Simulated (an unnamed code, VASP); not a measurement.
**Two plane-wave programs on ZrS**

INCAR

```
  ALGO = Normal
  EDIFF = 1E-6
  ENCUT = 520
  GGA = PS
  ISIF = 2
  ISMEAR = -1
  LASPH = True
  LCHARG = False
  LREAL = False
  LWAVE = False
  NBANDS = 16
  NELM = 60
  PREC = Accurate
  SIGMA = 0.15
```

File KPOINTS:

```
k-points
0
Gamma
  14 14 14
```

File POSCAR:

```
ZrS
1.0
    0.0000000000      2.5672388810      2.5672388810
    2.5672388810      0.0000000000      2.5672388810
    2.5672388810      2.5672388810      0.0000000000
Zr S
1 1
Direct
    0.0000000000      0.0000000000      0.0000000000
    0.5000000000      0.5000000000      0.5000000000
```

Input for the unnamed code:

```yaml
crystal:
  lattice:
    - [0.0, 2.567238881, 2.567238881]
    - [2.567238881, 0.0, 2.567238881]
    - [2.567238881, 2.567238881, 0.0]
  atoms:
    - { symbol: Zr, position: [0.0, 0.0, 0.0] }
    - { symbol: S, position: [0.5, 0.5, 0.5] }
basis:
  ecutwfc: 420
kpoints:
  mp_grid: { grid: [14, 14, 14] }
hamiltonian:
  xc: pbesol
scf:
  occupations: { method: fermi_dirac, width: 0.15 }
output:
  forces: true
  stress: true
  eigenvalues: true
```

Alike in both runs: task single point; functional PBEsol; k mesh 14 × 14 × 14; occupations fermi-dirac, width 0.15 eV; no spin polarisation.

|  | VASP | unnamed code |
| --- | --- | --- |
| version | VASP 6.6.1 | unnamed code |
| potentials or method | VASP PAW PBE potentials, release 64 (Zr_sv, S), cutoff 520 eV | scalar-relativistic, plane waves, PAW |
| valence electrons in the cell | 18 | 18 |

|  | VASP | unnamed code | unnamed code less VASP |
| --- | --- | --- | --- |
| gap on the k mesh at the Fermi level (eV) | none | none | - |
| pressure (GPa) | 3.4 | 3.1 | -0.26 |

VASP's potentials were made for PBE, not for PBEsol. A gap of «none» marks a metal or a gap that the smearing closes. With one functional, cell and mesh, what is left measures potentials, basis and numerics.

Run times:

|  | unnamed code | VASP |
| --- | --- | --- |
| wall time | 2.8 s | not given |
| run on | 1 thread | 1 core |
| processor | Arm Neoverse V1 | Intel Xeon Platinum 8375C (Ice Lake) |
| launch command | `dft run input.yaml --threads 1 --pin off --max-ram 3072MiB --backend cpu --events-out ev --progress --plain --runs-dir out` | `mpirun -np 1 vasp_std > vasp.out` |

Each time is that of a single run on a shared host, so it is rough. A time includes anything else that the run computed. The unnamed code was a development build.
